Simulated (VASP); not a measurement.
# K (P6_3/mmc) in VASP: a series of runs

K is run at these levels: PBEsol; tasks: single point.

Everything below comes from runs of VASP 6.6.1. Logs are shortened: lines on timing, memory, paths and dates and some standing lists are left out, and cuts for length are marked.

## (1) The cell of the first run

Symmetry: P6_3/mmc, No. 194, hexagonal system. The conventional cell has a = 4.667 Å, b = 4.667 Å, c = 7.830 Å, α = 90.00°, β = 90.00°, γ = 120.00°.

This isn't the form of K at room conditions, which is bcc.

## (2) Single point, PBEsol (strain -0.0200 x Voigt [1, 1, 0, 0, 0, 0])

Input file INCAR:

```
PREC = Accurate ; ENCUT = 520
EDIFF = 1E-7 ; ISMEAR = 0
SIGMA = 0.15 ; LREAL = False
LASPH = True ; NELM = 80
ALGO = Fast ; ISIF = 2
LWAVE = False ; LCHARG = False
GGA = PS ; NBANDS = 16
```

Input file KPOINTS:

```
Automatic mesh
0
Gamma
  12 12 6
```

Input file POSCAR:

```
K
1.0
    4.6671481000      0.0000000000      0.0000000000
   -2.3335740500      4.0418688178      0.0000000000
    0.0000000000      0.0000000000      7.8299713200
K
2
Direct
    0.3333333333      0.6666666667      0.2500000000
    0.6666666667      0.3333333333      0.7500000000
```

Potentials or basis: VASP PAW PBE potentials, release 64 (K_sv).

On the command line:

```bash
cat potpaw_PBE.64/K_sv/POTCAR > POTCAR
mpirun -np 1 vasp_std > vasp.out
```

OUTCAR:

```text
PREC = Accurate
   ENCUT = 520
   EDIFF = 1E-7
   ISMEAR = 0
   LREAL = False
   LASPH = True
   NELM = 80
   ISIF = 2
   GGA = PS

 ion  position               nearest neighbor table
   1  0.333  0.667  0.250-
   2  0.667  0.333  0.750-

  LATTYP: Found a hexagonal cell.
 ALAT       =     4.6671481000
 C/A-ratio  =     1.6776779207

  Lattice vectors:

 A1 = (   4.6671481000,   0.0000000000,   0.0000000000)
 A2 = (  -2.3335740500,   4.0418688178,   0.0000000000)
 A3 = (   0.0000000000,   0.0000000000,   7.8299713200)

Analysis of symmetry for initial positions (statically):
=====================================================================
 Subroutine PRICEL returns:
 Original cell was already a primitive cell.

 Routine SETGRP: Setting up the symmetry group for a
 hexagonal supercell.

 Subroutine GETGRP returns: Found 24 space group operations
 (whereof 12 operations were pure point group operations)
 out of a pool of 24 trial point group operations.

The static configuration has the point symmetry D_3d.
 The point group associated with its full space group is D_6h.

Analysis of symmetry for dynamics (positions and initial velocities):
=====================================================================
 Subroutine PRICEL returns:
 Original cell was already a primitive cell.

 Routine SETGRP: Setting up the symmetry group for a
 hexagonal supercell.

 Subroutine GETGRP returns: Found 24 space group operations
 (whereof 12 operations were pure point group operations)
 out of a pool of 24 trial point group operations.

The dynamic configuration has the point symmetry D_3d.
 The point group associated with its full space group is D_6h.

 Subroutine INISYM returns: Found 24 space group operations
 (whereof 12 operations are pure point group operations),
 and found     1 'primitive' translations

----------------------------------------------------------------------------------------

                                     Primitive cell

  volume of cell :     147.7046

  direct lattice vectors                    reciprocal lattice vectors
     4.667148100  0.000000000  0.000000000     0.214263610  0.123705153  0.000000000
    -2.333574050  4.041868818  0.000000000     0.000000000  0.247410306  0.000000000
     0.000000000  0.000000000  7.829971320     0.000000000  0.000000000  0.127714389

  length of vectors
     4.667148100  4.667148100  7.829971320     0.247410306  0.247410306  0.127714389

  position of ions in fractional coordinates (direct lattice)
     0.333333333  0.666666667  0.250000000
     0.666666667  0.333333333  0.750000000

[... 73 lines left out ...]
   LASPH  =      T    aspherical Exc in radial PAW
   ENCUT  =  520.0 eV  38.22 Ry    6.18 a.u.   8.68  8.68 14.56*2*pi/ulx,y,z
   NELM   =     80;   NELMIN=  2; NELMDL= -5     # of ELM steps
   EDIFF  = 0.1E-06   stopping-criterion for ELM
   LREAL  =      F    real-space projection
   EDIFFG = 0.1E-05   stopping-criterion for IOM
   NSW    =      0    number of steps for IOM
   IBRION =     -1    ionic relax: 0-MD 1-quasi-New 2-CG
   NFREE  =      0    steps in history (QN), initial steepest desc. (CG)
   ISIF   =      2    stress and relaxation
   ISYM   =      2    0-nonsym 1-usesym 2-fastsym
   POTIM  = 0.5000    time-step for ionic-motion
   TEBEG  =    0.0;   TEEND  =   0.0 temperature during run
   PSTRESS=    0.0 pullay stress
   NELECT =      18.0000    total number of electrons
   NUPDOWN=      -1.0000    fix difference up-down
   EMIN   =  10.00;   EMAX   =-10.00  energy-range for DOS
   EFERMI =   0.00;   METHOD = LEGACY
   ISMEAR =     0;   SIGMA  =   0.15  broadening in eV -4-tet -1-fermi 0-gaus
   EFERMI_NEDOS =   21; number of points for ismear=-14 and -15
   IALGO  =     68    algorithm
   IMIX   =      4    mixing-type and parameters
     AMIX     =   0.40;   BMIX     =  1.00
     AMIX_MAG =   1.60;   BMIX_MAG =  1.00
  volume/ion in A,a.u.               =      73.85       498.38
  Fermi-wavevector in a.u.,A,eV,Ry     =   0.811648  1.533792  8.963142  0.658772
  Thomas-Fermi vector in A             =   1.921046
   LORBIT       =      0    0 simple, 1 ext, 2 COOP (PROOUT), +10 PAW based schemes
   GGA     = PS    functional components
   LHFCALC =     F    Hartree Fock is set to
   AEXX    =    0.0000 exact exchange contribution
   IVDW    =     0    specifies the selected vdW correction
   LEPSILON=     F    determine dielectric tensor
   LRPA    =     F    only Hartree local field effects (RPA)
 non-spin polarized calculation
 RMM-DIIS sequential band-by-band and
 Gauss-broadening in eV      SIGMA  =   0.15
  energy-cutoff  :      520.00
  volume of cell :      147.70
 maximum number of plane-waves:      4006
 NGX is ok and might be reduce to    36

 number of electron      17.9999997 magnetization

 Free energy of the ion-electron system (eV)
  ---------------------------------------------------
  ext. energy  EPLUGINS =         0.00000000
  ---------------------------------------------------
  free energy    TOTEN  =        -2.27363659 eV

  energy without entropy =       -2.25683720  energy(sigma->0) =       -2.26523689

 E-fermi :  -0.1852     XC(G=0):  -5.6856

 val. band max:       -0.1887768877   @ k =   0.4167   0.0833   0.1667
 cond. band min:      -0.1728714393   @ k =   0.3333   0.1667   0.3333
 fundamental gap:      0.0159054484
 Fermi energy:        -0.1851922978

 k-point     1 :       0.0000    0.0000    0.0000
  band No.  band energies     occupation
      1     -32.1672      2.00000
      2     -32.1639      2.00000
      3     -15.7401      2.00000
      4     -15.6860      2.00000
      5     -15.6860      2.00000
      6     -15.6783      2.00000
[... 433 lines left out ...]
      3     -15.7311      2.00000
      4     -15.7221      2.00000
      5     -15.7144      2.00000
      6     -15.6973      2.00000
[... 8 lines left out ...]
     15       4.0765      0.00000
     16       4.4877      0.00000

 [... further k-points ...]
[... 5 lines left out ...]
  --------------------------------------------------------------------------------------
  -------------------------------------------------------------------------------------
  Total       -0.0792263     -0.0792263     -0.2160296     -0.0000000      0.0000000      0.0000000
  in kB       -0.8593816     -0.8593816     -2.3433103     -0.0000000      0.0000000      0.0000000
  external PRESSURE =      -1.3540245 kB  Pullay stress =       0.0000000 kB

 VOLUME and BASIS-vectors are now :
 -----------------------------------------------------------------------------
  energy-cutoff  :      520.00
  volume of cell :      147.70
      direct lattice vectors                 reciprocal lattice vectors
     4.667148100  0.000000000  0.000000000     0.214263610  0.123705153  0.000000000
    -2.333574050  4.041868818  0.000000000     0.000000000  0.247410306  0.000000000
     0.000000000  0.000000000  7.829971320     0.000000000  0.000000000  0.127714389

 POSITION                                       TOTAL-FORCE (eV/Angst)
 -----------------------------------------------------------------------------------
     -0.00000      2.69458      1.95749         0.000000      0.000000      0.000000
      2.33357      1.34729      5.87248        -0.000000     -0.000000     -0.000000
 -----------------------------------------------------------------------------------
    total drift:                               -0.000000      0.000000     -0.000000

  FREE ENERGIE OF THE ION-ELECTRON SYSTEM (eV)
  ---------------------------------------------------
  free  energy   TOTEN  =        -2.2736365892 eV

  energy  without entropy=       -2.2568371972  energy(sigma->0) =       -2.26523689
```

OSZICAR:

```text
N       E                     dE             d eps       ncg     rms          rms(c)
DAV:   1     0.114382868005E+03    0.11438E+03   -0.76156E+03  2432   0.891E+02
DAV:   2     0.643022582453E+01   -0.10795E+03   -0.10536E+03  2952   0.262E+02
DAV:   3    -0.176914790526E+01   -0.81994E+01   -0.81785E+01  4520   0.524E+01
DAV:   4    -0.227228775818E+01   -0.50314E+00   -0.50308E+00  3552   0.903E+00
DAV:   5    -0.227784148966E+01   -0.55537E-02   -0.55535E-02  4024   0.892E-01    0.270E+00
RMM:   6    -0.227434866935E+01    0.34928E-02   -0.52569E-03  3140   0.471E-01    0.178E+00
RMM:   7    -0.227350376566E+01    0.84490E-03   -0.12785E-02  3425   0.625E-01    0.145E-01
RMM:   8    -0.227356626770E+01   -0.62502E-04   -0.21493E-03  3628   0.358E-01    0.471E-02
RMM:   9    -0.227361725270E+01   -0.50985E-04   -0.27716E-04  3852   0.824E-02    0.296E-02
RMM:  10    -0.227363241879E+01   -0.15166E-04   -0.49752E-05  4091   0.391E-02    0.195E-03
RMM:  11    -0.227363494540E+01   -0.25266E-05   -0.21206E-05  4400   0.185E-02    0.224E-03
RMM:  12    -0.227363568078E+01   -0.73537E-06   -0.58144E-06  4247   0.100E-02    0.183E-03
RMM:  13    -0.227363615066E+01   -0.46988E-06   -0.26124E-06  4016   0.656E-03    0.110E-03
RMM:  14    -0.227363642268E+01   -0.27202E-06   -0.10578E-06  3600   0.441E-03    0.328E-04
RMM:  15    -0.227363657536E+01   -0.15268E-06   -0.57403E-07  3262   0.322E-03    0.109E-04
RMM:  16    -0.227363658925E+01   -0.13880E-07   -0.29995E-07  2764   0.236E-03
   1 F= -.22736366E+01 E0= -.22652369E+01  d E =-.167994E-01
```

It took 4 min on 1 thread of AMD EPYC 7R43 (Zen 3), shared host; peak memory 0.31 GiB.

Results:

```
Free energy            : -2.2736 eV
Pressure               : -0.1 GPa
Band gap on the k mesh : zero (bands 9 and 10 overlap by 2.69 eV)
```

Caveat: the cell differs from its parent crystal (strain -0.0200 x Voigt [1, 1, 0, 0, 0, 0]); the PAW data sets were made with another functional, which shifts forces and pressure a little.

## (3) Single point, PBEsol (strain -0.0150 x Voigt [1, 1, 0, 0, 0, 0])

Input file INCAR:

```
SYSTEM = K
PREC = Accurate
ENCUT = 520
EDIFF = 1E-7
ISMEAR = 0
SIGMA = 0.15
LREAL = .False.
LASPH = .True.
NELM = 100
ALGO = Fast
ISIF = 2
LWAVE = .False.
LCHARG = .True.
GGA = PS
LELF = .True.
LVHAR = .True.
NBANDS = 16
```

Input file KPOINTS:

```
regular mesh
0
Gamma
  12 12 6
  0 0 0
```

Input file POSCAR:

```
K
1.0
    4.6909600801      0.0000000000      0.0000000000
   -2.3454800400      4.0624905975      0.0000000000
    0.0000000000      0.0000000000      7.8299713200
K
2
Direct
    0.3333333333      0.6666666667      0.2500000000
    0.6666666667      0.3333333333      0.7500000000
```

Potentials or basis: VASP PAW PBE potentials, release 64 (K_sv).

On the command line:

```bash
cat potpaw_PBE.64/K_sv/POTCAR > POTCAR
mpirun -np 1 vasp_std > vasp.out
```

OUTCAR:

```text
SYSTEM = K
   PREC = Accurate
   ENCUT = 520
   EDIFF = 1E-7
   ISMEAR = 0
   LREAL = .False.
   LASPH = .True.
   NELM = 100
   ISIF = 2
   GGA = PS

 ion  position               nearest neighbor table
   1  0.333  0.667  0.250-
   2  0.667  0.333  0.750-

  LATTYP: Found a hexagonal cell.
 ALAT       =     4.6909600801
 C/A-ratio  =     1.6691617891

  Lattice vectors:

 A1 = (   4.6909600801,   0.0000000000,   0.0000000000)
[... 194 lines left out ...]
      5     -15.7144      2.00000
      6     -15.7066      2.00000
[... 433 lines left out ...]
      3     -15.7576      2.00000
      4     -15.7485      2.00000
      5     -15.7418      2.00000
      6     -15.7252      2.00000
[... 8 lines left out ...]
     15       4.0311      0.00000
     16       4.4677      0.00000

 [... further k-points ...]
[... 5 lines left out ...]
  --------------------------------------------------------------------------------------
  -------------------------------------------------------------------------------------
  Total       -0.1196684     -0.1196684     -0.2288505     -0.0000000     -0.0000000      0.0000000
  in kB       -1.2849194     -1.2849194     -2.4572431     -0.0000000     -0.0000000      0.0000000
  external PRESSURE =      -1.6756940 kB  Pullay stress =       0.0000000 kB

 VOLUME and BASIS-vectors are now :
 -----------------------------------------------------------------------------
  energy-cutoff  :      520.00
  volume of cell :      149.22
      direct lattice vectors                 reciprocal lattice vectors
     4.690960080  0.000000000  0.000000000     0.213175977  0.123077208  0.000000000
    -2.345480040  4.062490598  0.000000000     0.000000000  0.246154416  0.000000000
     0.000000000  0.000000000  7.829971320     0.000000000  0.000000000  0.127714389

 POSITION                                       TOTAL-FORCE (eV/Angst)
 -----------------------------------------------------------------------------------
     -0.00000      2.70833      1.95749         0.000000     -0.000000     -0.000000
      2.34548      1.35416      5.87248        -0.000000      0.000000      0.000000
 -----------------------------------------------------------------------------------
    total drift:                               -0.000000      0.000000     -0.000000

  FREE ENERGIE OF THE ION-ELECTRON SYSTEM (eV)
  ---------------------------------------------------
  free  energy   TOTEN  =        -2.2727436563 eV

  energy  without entropy=       -2.2558949156  energy(sigma->0) =       -2.26431929
```

OSZICAR:

```text
N       E                     dE             d eps       ncg     rms          rms(c)
DAV:   1     0.114536006714E+03    0.11454E+03   -0.75610E+03  2432   0.884E+02
DAV:   2     0.650574833344E+01   -0.10803E+03   -0.10546E+03  2952   0.262E+02
DAV:   3    -0.186262176720E+01   -0.83684E+01   -0.83309E+01  4488   0.523E+01
DAV:   4    -0.227046420651E+01   -0.40784E+00   -0.40776E+00  3528   0.894E+00
DAV:   5    -0.227678131235E+01   -0.63171E-02   -0.63169E-02  4008   0.925E-01    0.267E+00
RMM:   6    -0.227342270949E+01    0.33586E-02   -0.49662E-03  3160   0.465E-01    0.175E+00
RMM:   7    -0.227260323340E+01    0.81948E-03   -0.12453E-02  3407   0.620E-01    0.142E-01
RMM:   8    -0.227267398143E+01   -0.70748E-04   -0.20958E-03  3645   0.352E-01    0.466E-02
RMM:   9    -0.227272456095E+01   -0.50580E-04   -0.26300E-04  3842   0.819E-02    0.285E-02
RMM:  10    -0.227273959756E+01   -0.15037E-04   -0.51150E-05  4067   0.387E-02    0.250E-03
RMM:  11    -0.227274198366E+01   -0.23861E-05   -0.21021E-05  4395   0.183E-02    0.252E-03
RMM:  12    -0.227274275199E+01   -0.76832E-06   -0.59283E-06  4262   0.999E-03    0.219E-03
RMM:  13    -0.227274326300E+01   -0.51101E-06   -0.24670E-06  4024   0.650E-03    0.110E-03
RMM:  14    -0.227274350591E+01   -0.24291E-06   -0.10293E-06  3623   0.433E-03    0.358E-04
RMM:  15    -0.227274362412E+01   -0.11821E-06   -0.54240E-07  3162   0.314E-03    0.156E-04
RMM:  16    -0.227274365631E+01   -0.32191E-07   -0.27581E-07  2818   0.232E-03
   1 F= -.22727437E+01 E0= -.22643193E+01  d E =-.168487E-01
```

Wall time 5.1 min (1 thread of AMD EPYC 7R43 (Zen 3), shared host); peak memory 0.3 GiB.

Results:

```
Free energy            : -2.2727 eV
Pressure               : -0.2 GPa
Band gap on the k mesh : zero (bands 9 and 10 overlap by 2.67 eV)
```

Caveat: the cell differs from its parent crystal (strain -0.0150 x Voigt [1, 1, 0, 0, 0, 0]); the PAW data sets were made with another functional, which shifts forces and pressure a little.

## (4) Single point, PBEsol (strain -0.0050 x Voigt [1, 1, 0, 0, 0, 0])

Input file INCAR:

```
SYSTEM = K
  ALGO = Fast
  EDIFF = 1E-6
  ENCUT = 520
  GGA = PS
  ISIF = 2
  ISMEAR = 0
  LASPH = .TRUE.
  LCHARG = .FALSE.
  LREAL = .FALSE.
  LWAVE = .FALSE.
  NBANDS = 16
  NELM = 80
  PREC = Accurate
  SIGMA = 0.15
```

Input file KPOINTS:

```
k-points
0
G
  12 12 6
  0 0 0
```

Input file POSCAR:

```
K
1.0
    4.7385840403      0.0000000000      0.0000000000
   -2.3692920201      4.1037341568      0.0000000000
    0.0000000000      0.0000000000      7.8299713200
K
2
Direct
    0.3333333333      0.6666666667      0.2500000000
    0.6666666667      0.3333333333      0.7500000000
```

On the command line:

```bash
cat potpaw_PBE.64/K_sv/POTCAR > POTCAR
mpirun -np 1 vasp_std > vasp.out
```

Wall time 3.7 min (1 thread of AMD EPYC 7R43 (Zen 3), shared host); peak memory 0.3 GiB.

Results (log left out):

```yaml
Free_energy: -2.2697 eV
Pressure: -0.2 GPa
Band_gap_on_the_k_mesh: zero (bands 9 and 10 overlap by 2.63 eV)
```

Levels at points of the mesh, in eV from the Fermi level:
| k point | band 7 | band 8 | band 9 | band 10 | band 11 | band 12 |
| --- | --- | --- | --- | --- | --- | --- |
| (0.00, 0.00, 0.00) | -15.52 | -15.52 | -2.10 | 0.29 | 0.51 | 4.08 |
| (0.50, 0.00, 0.00) | -15.53 | -15.52 | 0.14 | 0.27 | 1.65 | 1.98 |
| (0.00, 0.00, 0.50) | -15.52 | -15.52 | -1.42 | -1.42 | 2.68 | 2.68 |
| (0.50, 0.00, 0.50) | -15.53 | -15.53 | 0.64 | 0.64 | 0.85 | 0.85 |

Caveat: the cell differs from its parent crystal (strain -0.0050 x Voigt [1, 1, 0, 0, 0, 0]); the PAW data sets were made with another functional, which shifts forces and pressure a little.

## (5) The runs side by side

| cell | further INCAR settings | gap on the mesh (eV) | pressure (GPa) |
| --- | --- | --- | --- |
| a = 4.667, b = 4.667, c = 7.830 Å, angles 90.0, 90.0, 120.0°, 2 atoms | ALGO = Fast; EDIFF = 1e-07; NBANDS = 16 | none | -0.1 |
| a = 4.691, b = 4.691, c = 7.830 Å, angles 90.0, 90.0, 120.0°, 2 atoms | ALGO = Fast; EDIFF = 1e-07; NBANDS = 16 | none | -0.2 |
| a = 4.739, b = 4.739, c = 7.830 Å, angles 90.0, 90.0, 120.0°, 2 atoms | ALGO = Fast; EDIFF = 1e-06; NBANDS = 16 | none | -0.2 |

Alike in all rows: task single point; level PBEsol; potentials or basis VASP PAW PBE potentials, release 64 (K_sv); no spin polarisation; k mesh 12 × 12 × 6; cutoff (eV) 520; smearing gaussian 0.15 eV.

Caveats: the PAW data sets were made with another functional, which shifts forces and pressure a little.

Absolute energies hang on the potentials; compare differences alone.

The gap in the log of VASP goes by the Fermi energy; the results here count the filled bands.